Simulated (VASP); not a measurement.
# TiAl (Pm) in VASP: single point with PBEsol

Aim: the single point of TiAl with PBEsol.

Everything below comes from runs of VASP 6.6.1. Logs are shortened: lines on timing, memory, paths and dates and some standing lists are left out, and cuts for length are marked.

### 1 The cell of the first run

The structure is monoclinic, space group Pm (No. 6). Conventional cell: a = 2.867 Å, b = 4.678 Å, c = 2.867 Å, α = 90.00°, β = 120.00°, γ = 90.00°. Within 3.7 Å of Ti (site symmetry m) lie 6 Al at 2.77 to 2.97 Å and 6 Ti at 2.87 Å. Al (site symmetry m) has 6 Ti at 2.77 to 2.97 Å and 6 Al at 2.87 Å within 3.7 Å.

### 2 Single point, PBEsol (atom 1 (Ti) moved by (-0.200, +0.000) A along x and y)

Input file INCAR:

```
SYSTEM = TiAl
PREC = Accurate
ENCUT = 520
EDIFF = 1E-7
ISMEAR = 0
SIGMA = 0.15
LREAL = .False.
LASPH = .True.
NELM = 60
ALGO = Fast
ISIF = 2
LWAVE = .False.
LCHARG = .False.
GGA = PS
NBANDS = 14
```

Input file KPOINTS:

```
regular mesh
0
Gamma
  18 18 10
  0 0 0
```

Input file POSCAR:

```
TiAl
1.0
    2.8672622327      0.0000000000      0.0000000000
   -1.4336311163      2.4831219328      0.0000000000
    0.0000000000      0.0000000000      4.6780830000
Ti Al
1 1
Direct
   -0.0697529503      0.0000000000      0.0000000000
    0.3333333333      0.6666666667      0.5000000000
```

Potentials or basis: VASP PAW PBE potentials, release 64 (Ti_sv, Al).

Command:

```console
> cat potpaw_PBE.64/Ti_sv/POTCAR potpaw_PBE.64/Al/POTCAR > POTCAR
> mpirun -np 1 vasp_std > vasp.out
```

OUTCAR:

```text
SYSTEM = TiAl
   PREC = Accurate
   ENCUT = 520
   EDIFF = 1E-7
   ISMEAR = 0
   LREAL = .False.
   LASPH = .True.
   NELM = 60
   ISIF = 2
   GGA = PS

 ion  position               nearest neighbor table
   1  0.930  0.000  0.000-   2 2.77   2 2.77   2 2.87   2 2.87   2 2.97   2 2.97
   2  0.333  0.667  0.500-   1 2.77   1 2.77   1 2.87   1 2.87   1 2.97   1 2.97

  LATTYP: Found a hexagonal cell.
 ALAT       =     2.8672622327
 C/A-ratio  =     1.6315504549

  Lattice vectors:

 A1 = (   2.8672622327,   0.0000000000,   0.0000000000)
 A2 = (  -1.4336311163,   2.4831219328,   0.0000000000)
 A3 = (   0.0000000000,   0.0000000000,   4.6780830000)

Analysis of symmetry for initial positions (statically):
=====================================================================
 Subroutine PRICEL returns:
 Original cell was already a primitive cell.

 Routine SETGRP: Setting up the symmetry group for a
 hexagonal supercell.

 Subroutine GETGRP returns: Found  2 space group operations
 (whereof  2 operations were pure point group operations)
 out of a pool of 24 trial point group operations.

The static configuration has the point symmetry C_1h.

Analysis of symmetry for dynamics (positions and initial velocities):
=====================================================================
 Subroutine PRICEL returns:
 Original cell was already a primitive cell.

 Routine SETGRP: Setting up the symmetry group for a
 hexagonal supercell.

 Subroutine GETGRP returns: Found  2 space group operations
 (whereof  2 operations were pure point group operations)
 out of a pool of 24 trial point group operations.

The dynamic configuration has the point symmetry C_1h.

 Subroutine INISYM returns: Found  2 space group operations
 (whereof  2 operations are pure point group operations),
 and found     1 'primitive' translations

----------------------------------------------------------------------------------------

                                     Primitive cell

  volume of cell :      33.3068

  direct lattice vectors                    reciprocal lattice vectors
     2.867262233  0.000000000  0.000000000     0.348764751  0.201359423  0.000000000
    -1.433631116  2.483121933  0.000000000     0.000000000  0.402718846  0.000000000
     0.000000000  0.000000000  4.678083000     0.000000000  0.000000000  0.213762774

  length of vectors
     2.867262233  2.867262233  4.678083000     0.402718846  0.402718846  0.213762774

  position of ions in fractional coordinates (direct lattice)
     0.930247050  0.000000000  0.000000000
     0.333333333  0.666666667  0.500000000

  ion indices of the primitive-cell ions
   primitive index   ion index
                 1           1
                 2           2

----------------------------------------------------------------------------------------

 KPOINTS: regular mesh

Automatic generation of k-mesh.
 Grid dimensions read from file:
 generate k-points for:   18   18   10

 Generating k-lattice:

  Cartesian coordinates                     Fractional coordinates (reciprocal lattice)
     0.019375820  0.011186635  0.000000000     0.055555556  0.000000000  0.000000000
     0.000000000  0.022373269  0.000000000     0.000000000  0.055555556  0.000000000
     0.000000000  0.000000000  0.021376277     0.000000000  0.000000000  0.100000000

  Length of vectors
     0.022373269  0.022373269  0.021376277

  Shift w.r.t. Gamma in fractional coordinates (k-lattice)
     0.000000000  0.000000000  0.000000000

 Subroutine IBZKPT returns following result:
 ===========================================

 Found    984 irreducible k-points:

 Following reciprocal coordinates:
            Coordinates               Weight
  0.000000  0.000000  0.000000      1.000000
  0.055556 -0.000000  0.000000      2.000000
  0.000000  0.055556  0.000000      2.000000
 -0.055556  0.055556  0.000000      2.000000
  0.111111 -0.000000  0.000000      2.000000
  0.000000  0.111111  0.000000      2.000000
[... 16 lines left out ...]
  0.444444 -0.000000  0.000000      2.000000
  0.000000  0.444444  0.000000      2.000000
 [... further k-points ...]
   k-points           NKPTS =    984   k-points in BZ     NKDIM =    984   number of bands    NBANDS=     14
   number of dos      NEDOS =    301   number of ions     NIONS =      2
   total plane-waves  NPLWV =  20736
   dimension x,y,z NGX =    24 NGY =   24 NGZ =   36
   dimension x,y,z NGXF=    48 NGYF=   48 NGZF=   72
   ions per type =               1   1
   NGX,Y,Z   is equivalent  to a cutoff of  13.92, 13.92, 12.79 a.u.
   NGXF,Y,Z  is equivalent  to a cutoff of  27.83, 27.83, 25.59 a.u.
 SYSTEM =  TiAl
   PREC   = accura    normal or accurate (medium, high low for compatibility)
   ISTART =      0    job   : 0-new  1-cont  2-samecut
   ICHARG =      2    charge: 1-file 2-atom 10-const
   ISPIN  =      1    spin polarized calculation?
   LNONCOLLINEAR =      F non collinear calculations
   LSORBIT =      F    spin-orbit coupling
   LASPH  =      T    aspherical Exc in radial PAW
   ENCUT  =  520.0 eV  38.22 Ry    6.18 a.u.   5.33  5.33  8.70*2*pi/ulx,y,z
   NELM   =     60;   NELMIN=  2; NELMDL= -5     # of ELM steps
   EDIFF  = 0.1E-06   stopping-criterion for ELM
   LREAL  =      F    real-space projection
   EDIFFG = 0.1E-05   stopping-criterion for IOM
   NSW    =      0    number of steps for IOM
   IBRION =     -1    ionic relax: 0-MD 1-quasi-New 2-CG
   NFREE  =      0    steps in history (QN), initial steepest desc. (CG)
   ISIF   =      2    stress and relaxation
   ISYM   =      2    0-nonsym 1-usesym 2-fastsym
   POTIM  = 0.5000    time-step for ionic-motion
   TEBEG  =    0.0;   TEEND  =   0.0 temperature during run
   PSTRESS=    0.0 pullay stress
   NELECT =      15.0000    total number of electrons
   NUPDOWN=      -1.0000    fix difference up-down
   EMIN   =  10.00;   EMAX   =-10.00  energy-range for DOS
   EFERMI =   0.00;   METHOD = LEGACY
   ISMEAR =     0;   SIGMA  =   0.15  broadening in eV -4-tet -1-fermi 0-gaus
   EFERMI_NEDOS =   21; number of points for ismear=-14 and -15
   IALGO  =     68    algorithm
   IMIX   =      4    mixing-type and parameters
     AMIX     =   0.40;   BMIX     =  1.00
     AMIX_MAG =   1.60;   BMIX_MAG =  1.00
  volume/ion in A,a.u.               =      16.65       112.38
  Fermi-wavevector in a.u.,A,eV,Ry     =   1.254857  2.371335 21.424622  1.574665
  Thomas-Fermi vector in A             =   2.388641
   LORBIT       =      0    0 simple, 1 ext, 2 COOP (PROOUT), +10 PAW based schemes
   GGA     = PS    functional components
   LHFCALC =     F    Hartree Fock is set to
   AEXX    =    0.0000 exact exchange contribution
   IVDW    =     0    specifies the selected vdW correction
   LEPSILON=     F    determine dielectric tensor
   LRPA    =     F    only Hartree local field effects (RPA)
 non-spin polarized calculation
 RMM-DIIS sequential band-by-band and
 Gauss-broadening in eV      SIGMA  =   0.15
  energy-cutoff  :      520.00
  volume of cell :       33.31
 maximum number of plane-waves:       917
 NGX is ok and might be reduce to    24

 number of electron      15.0000000 magnetization

 Free energy of the ion-electron system (eV)
  ---------------------------------------------------
  ext. energy  EPLUGINS =         0.00000000
  ---------------------------------------------------
  free energy    TOTEN  =       -12.90060791 eV

  energy without entropy =      -12.87288523  energy(sigma->0) =      -12.88674657

 E-fermi :   7.7718     XC(G=0): -11.0314

 val. band max:        7.7710433105   @ k =   0.3333   0.3333   0.3000
 cond. band min:       7.7725013829   @ k =  -0.3333   0.1667   0.2000
 fundamental gap:      0.0014580724
 Fermi energy:         7.7717976550

 k-point     1 :       0.0000    0.0000    0.0000
  band No.  band energies     occupation
      1     -48.5148      2.00000
      2     -24.9383      2.00000
      3     -24.5206      2.00000
      4     -24.5060      2.00000
      5      -1.1468      2.00000
      6       5.4715      2.00000
      7       5.9517      2.00000
      8       9.0430      0.00000
      9       9.0639      0.00000
     10      10.4946      0.00000
     11      10.5717      0.00000
     12      11.6489      0.00000
     13      20.6319      0.00000
     14      20.7594      0.00000

 k-point     2 :       0.0556   -0.0000    0.0000
  band No.  band energies     occupation
      1     -48.5119      2.00000
      2     -24.9355      2.00000
      3     -24.5281      2.00000
      4     -24.5207      2.00000
      5      -1.0698      2.00000
      6       5.5560      2.00000
      7       5.9587      2.00000
      8       8.9865      0.00000
      9       9.1087      0.00000
     10      10.5079      0.00000
     11      10.5569      0.00000
     12      11.6689      0.00000
     13      19.3205      0.00000
     14      19.9046      0.00000

 k-point     3 :       0.0000    0.0556    0.0000
  band No.  band energies     occupation
      1     -48.5119      2.00000
      2     -24.9355      2.00000
      3     -24.5345      2.00000
      4     -24.5143      2.00000
      5      -1.0699      2.00000
      6       5.5561      2.00000
      7       5.9611      2.00000
      8       8.9794      0.00000
      9       9.1156      0.00000
     10      10.4864      0.00000
     11      10.5753      0.00000
     12      11.6665      0.00000
     13      19.3428      0.00000
     14      19.9027      0.00000
[... 324 lines left out ...]
 k-point    23 :       0.4444   -0.0000    0.0000
  band No.  band energies     occupation
      1     -48.4209      2.00000
      2     -25.0734      2.00000
      3     -24.8454      2.00000
      4     -24.6497      2.00000
      5       3.3657      2.00000
      6       5.7124      2.00000
      7       6.1423      2.00000
      8       6.8427      2.00000
      9       9.9087      0.00000
     10      11.6223      0.00000
     11      11.7079      0.00000
     12      12.0186      0.00000
     13      12.9655      0.00000
     14      15.7051      0.00000

 k-point    24 :       0.0000    0.4444    0.0000
  band No.  band energies     occupation
      1     -48.4210      2.00000
      2     -25.0787      2.00000
      3     -24.8458      2.00000
      4     -24.6433      2.00000
      5       3.3575      2.00000
      6       5.6792      2.00000
      7       6.2294      2.00000
      8       6.8651      2.00000
      9       9.8875      0.00000
     10      11.6218      0.00000
     11      11.7317      0.00000
     12      11.8344      0.00000
     13      12.9549      0.00000
     14      15.7890      0.00000

 [... further k-points ...]

------------------------ aborting loop because EDIFF is reached ----------------------------------------

  FORCE on cell =-STRESS in cart. coord.  units (eV):
  Direction    XX          YY          ZZ          XY          YZ          ZX
  --------------------------------------------------------------------------------------
  -------------------------------------------------------------------------------------
  Total       -0.5632657     -0.4913869     -0.5761479      0.5753926      0.0000000      0.0000000
  in kB      -27.0950830    -23.6374581    -27.7147636     27.6784311      0.0000000      0.0000000
  external PRESSURE =     -26.1491016 kB  Pullay stress =       0.0000000 kB

 VOLUME and BASIS-vectors are now :
 -----------------------------------------------------------------------------
  energy-cutoff  :      520.00
  volume of cell :       33.31
      direct lattice vectors                 reciprocal lattice vectors
     2.867262233  0.000000000  0.000000000     0.348764751  0.201359423  0.000000000
    -1.433631116  2.483121933  0.000000000     0.000000000  0.402718846  0.000000000
     0.000000000  0.000000000  4.678083000     0.000000000  0.000000000  0.213762774

 POSITION                                       TOTAL-FORCE (eV/Angst)
 -----------------------------------------------------------------------------------
      2.66726      0.00000      0.00000         0.381896      0.094880      0.000000
     -0.00000      1.65541      2.33904        -0.381896     -0.094880      0.000000
 -----------------------------------------------------------------------------------
    total drift:                               -0.000044     -0.000015     -0.000000

  FREE ENERGIE OF THE ION-ELECTRON SYSTEM (eV)
  ---------------------------------------------------
  free  energy   TOTEN  =       -12.9006079116 eV

  energy  without entropy=      -12.8728852292  energy(sigma->0) =      -12.88674657
```

Run time: 29 min. Hardware: 1 thread of Intel Xeon 8259CL, shared host; peak memory 0.57 GiB.

Results:

```yaml
Free_energy: -12.9006 eV
Pressure: -2.6 GPa
Largest_force: 0.394 eV/Å
Band_gap_on_the_k_mesh: zero (an odd number of electrons rules out a gap without spin polarisation)
```

Forces in eV/Å, atoms in the order of the input:
```
Ti   0.382  0.095  0.000
Al  -0.382 -0.095  0.000
```

Stress tensor (GPa, compression positive):
```
-2.71  2.77  0.00
 2.77 -2.36  0.00
 0.00  0.00 -2.77
```

Levels at points of the mesh, in eV from the Fermi level:
```
           k point  band 5  band 6  band 7  band 8  band 9  band 10  band 11  band 12
(0.00, 0.00, 0.00)   -8.92   -2.30   -1.82    1.27    1.29     2.72     2.80     3.88
(0.50, 0.00, 0.00)   -3.69   -2.77   -1.62   -1.00    2.12     3.96     4.02     4.37
(0.00, 0.50, 0.00)   -3.69   -2.80   -1.53   -0.99    2.10     3.96     4.06     4.16
(0.50, 0.50, 0.00)   -3.71   -2.84   -1.41   -0.97    2.07     3.89     3.96     4.15
(0.00, 0.00, 0.50)   -8.02   -5.27   -0.45    1.29    1.31     2.65     2.72     6.79
(0.50, 0.00, 0.50)   -3.65   -2.46   -1.73    0.43    0.92     1.92     3.01     3.97
(0.00, 0.50, 0.50)   -3.64   -2.39   -1.81    0.52    0.93     1.90     2.94     3.97
(0.50, 0.50, 0.50)   -3.63   -2.31   -1.91    0.63    0.97     1.87     2.82     3.96
```

Caveat: the cell differs from its parent crystal (atom 1 (Ti) moved by (-0.200, +0.000) A along x and y); the PAW data sets were made with another functional, which shifts forces and pressure a little.
